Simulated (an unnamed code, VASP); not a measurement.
# One calculation of HPbNO4, two programs

File INCAR:

```
PREC = Accurate ; ENCUT = 520
EDIFF = 1E-6 ; ISMEAR = -1
SIGMA = 0.05 ; LREAL = F
LASPH = T ; NELM = 80
ALGO = Normal ; ISIF = 2
LWAVE = F ; LCHARG = T
GGA = PE ; LELF = T
LVHAR = T ; NBANDS = 31
```

Contents of KPOINTS:

```
Automatic mesh
0
Gamma
  7 7 5
```

File POSCAR:

```
HPbNO4
1.0
    4.1758539149      0.0000000000      0.0000000000
    2.0081510006      3.8137506329      0.0000000000
    2.0331222706      1.2704158487      6.2391622197
H Pb N O
1 1 1 4
Direct
    0.8914500000      0.6820200000      0.6279600000
    0.1442600000      0.9287200000      0.8835200000
    0.2567000000      0.2886100000      0.3017100000
    0.8310800000      0.6505600000      0.7840500000
    0.3869400000      0.2238000000      0.1129500000
    0.3110400000      0.0357600000      0.4585600000
    0.0772600000      0.6063300000      0.3227500000
```

File input.yaml:

```yaml
crystal:
  lattice:
    - [4.1758539149, 0.0, 0.0]
    - [2.0081510006, 3.8137506329, 0.0]
    - [2.0331222706, 1.2704158487, 6.2391622197]
  atoms:
    - { symbol: H, position: [0.89145, 0.68202, 0.62796] }
    - { symbol: Pb, position: [0.14426, 0.92872, 0.88352] }
    - { symbol: "N", position: [0.2567, 0.28861, 0.30171] }
    - { symbol: O, position: [0.83108, 0.65056, 0.78405] }
    - { symbol: O, position: [0.38694, 0.2238, 0.11295] }
    - { symbol: O, position: [0.31104, 0.03576, 0.45856] }
    - { symbol: O, position: [0.07726, 0.60633, 0.32275] }
hamiltonian:
  xc: pbe
  pseudopotentials: { kind: paw }
kpoints:
  mp_grid: { grid: [7, 7, 5] }
scf:
  occupations: { method: fermi_dirac, width: 0.05 }
output:
  forces: true
  stress: true
  eigenvalues: true
  write_density: true
  write_potential: true
  elf: true
  volumetric_format: npy
```

Alike in both runs: task single point; functional PBE; k mesh 7 × 7 × 5; occupations fermi-dirac, width 0.05 eV; no spin polarisation.

```csv
,VASP,unnamed code
version,VASP 6.6.1,unnamed code
potentials or method,"VASP PAW PBE potentials, release 64 (H, Pb_d, N, O)",unnamed-code PAW
plane-wave cutoff (eV),520,420
valence electrons in the cell,44,44
```

The unnamed code gave:

```
gap on the k mesh at the Fermi level (eV)                     : 2.83
least direct gap on the mesh (eV)                             : 2.86
pressure (GPa)                                                : 2.0
traceless stress, the component that is largest in VASP (GPa) : -1.23
rms of the force components (eV/Å)                            : 0.213
```

Q: What did VASP give for the same quantities?

A: gap on the k mesh at the Fermi level (eV): 2.80; least direct gap on the mesh (eV): 2.83; pressure (GPa): 2.6; traceless stress, the component that is largest in VASP (GPa): -2.12; rms of the force components (eV/Å): 0.376.

Atom by atom the forces differ by 0.166 eV/Å (rms over components). With one functional, cell and mesh, what is left measures potentials, basis and numerics.

Neither program's run includes spin-orbit coupling. Noted on VASP's run: the standard files for N, O and F lose accuracy on very short bonds. Noted on the unnamed code's run: odd divisions of the mesh miss points on the zone boundary, where band edges often lie, so the gap on the mesh can be too wide.

Run times:

- unnamed code: 6 s of wall time on 8 threads of an Arm Neoverse V2, started by `dft run input.yaml --threads 8 --pin off --max-ram 20480MiB --backend cpu --events-out ev --progress --plain --runs-dir out`.

Each run was timed once on a host shared with other jobs, which can slow it. A run may also have computed things that aren't shown. The unnamed code was a development build. These times show the scale of the cost.
